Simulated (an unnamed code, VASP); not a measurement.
**Two plane-wave programs on GaAs3**

The input INCAR:

```
SYSTEM = GaAs3
PREC = Accurate
ENCUT = 600
EDIFF = 1E-7
ISMEAR = 0
SIGMA = 0.1
LREAL = .False.
LASPH = .True.
NELM = 80
ALGO = Normal
ISIF = 3
LWAVE = .False.
LCHARG = .False.
GGA = PE
IBRION = 2
NSW = 100
EDIFFG = -0.01
```

The input KPOINTS:

```
regular mesh
0
Gamma
  6 6 8
  0 0 0
```

POSCAR

```
GaAs3
1.0
    6.6067090909      0.0000000000      0.0000000000
   -3.3033545454      5.7215779081      0.0000000000
    0.0000000000      0.0000000000      4.9122459287
Ga As
2 6
Direct
    0.3333333333      0.6666666667      0.5000000000
    0.6666666667      0.3333333333      0.5000000000
    0.3459915593      0.0000000000      0.1445066741
    0.0000000000      0.3459915593      0.1445066741
    0.6540084407      0.6540084407      0.1445066741
    0.0000000000      0.6540084407      0.8554933259
    0.6540084407      0.0000000000      0.8554933259
    0.3459915593      0.3459915593      0.8554933259
```

Input for the unnamed code:

```yaml
crystal:
  lattice:
    - [6.6067090909, 0.0, 0.0]
    - [-3.3033545454, 5.7215779081, 0.0]
    - [0.0, 0.0, 4.9122459287]
  atoms:
    - { symbol: Ga, position: [0.3333333333, 0.6666666667, 0.5] }
    - { symbol: Ga, position: [0.6666666667, 0.3333333333, 0.5] }
    - { symbol: As, position: [0.3459915593, 0.0, 0.1445066741] }
    - { symbol: As, position: [0.0, 0.3459915593, 0.1445066741] }
    - { symbol: As, position: [0.6540084407, 0.6540084407, 0.1445066741] }
    - { symbol: As, position: [0.0, 0.6540084407, 0.8554933259] }
    - { symbol: As, position: [0.6540084407, 0.0, 0.8554933259] }
    - { symbol: As, position: [0.3459915593, 0.3459915593, 0.8554933259] }
basis:
  ecutwfc: 420
kpoints:
  mp_grid: { grid: [6, 6, 8] }
hamiltonian:
  xc: pbe
scf:
  occupations: { method: gaussian, width: 0.1 }
output:
  forces: true
  stress: true
  eigenvalues: true
  write_density: true
  write_potential: true
  elf: true
  volumetric_format: npy
relax:
  adjacent_minimum: "off"
  f_tol: 0.01
  max_steps: 80
  cell: { stress_tol: 0.05 }
```

Change from the starting cell: species swapped into the Ag3O type (P-31m, No. 162).

Alike in both runs: task relaxation of cell and atoms; functional PBE; k mesh 6 × 6 × 8; occupations gaussian, width 0.1 eV; no spin polarisation.

|  | VASP | unnamed code |
| --- | --- | --- |
| version | VASP 6.6.1 | unnamed code |
| potentials or method | VASP PAW PBE potentials, release 64 (Ga_d, As) | scalar-relativistic, plane waves, PAW |
| plane-wave cutoff (eV) | 600 | 420 |
| valence electrons in the cell | 56 | 116 |

```csv
,VASP,unnamed code,unnamed code less VASP
"gap on the k mesh at the Fermi level, each at its own relaxed structure (eV)",none,none,-
relaxed volume (Å³/atom),22.98,22.93,-0.054
relaxed length of the cell vector where the two differ most in proportion (Å),4.973,4.966,-0.0066
```

A gap of «none» marks a metal or a gap that the smearing closes. VASP's potentials hold 56 valence electrons a cell and the unnamed code's 116, so a difference there can come from the potentials and not from the codes.

Time and hardware:

|  | unnamed code | VASP |
| --- | --- | --- |
| wall time | 205 s | not given |
| run on | 1 thread | 1 core |
| processor | Intel Xeon Platinum 8259CL (Skylake/Cascade Lake) | Intel Xeon 6975P-C (Granite Rapids) |
| launch command | `dft run input.yaml --threads 1 --pin off --max-ram 2560MiB --backend cpu --events-out ev --progress --plain --runs-dir out` | `mpirun -np 1 vasp_std > vasp.out` |

Each run was timed once on a host shared with other jobs, which can slow it. The unnamed code's time covers its whole relaxation, of 6 steps. The unnamed code was a development build. These times show the scale of the cost.
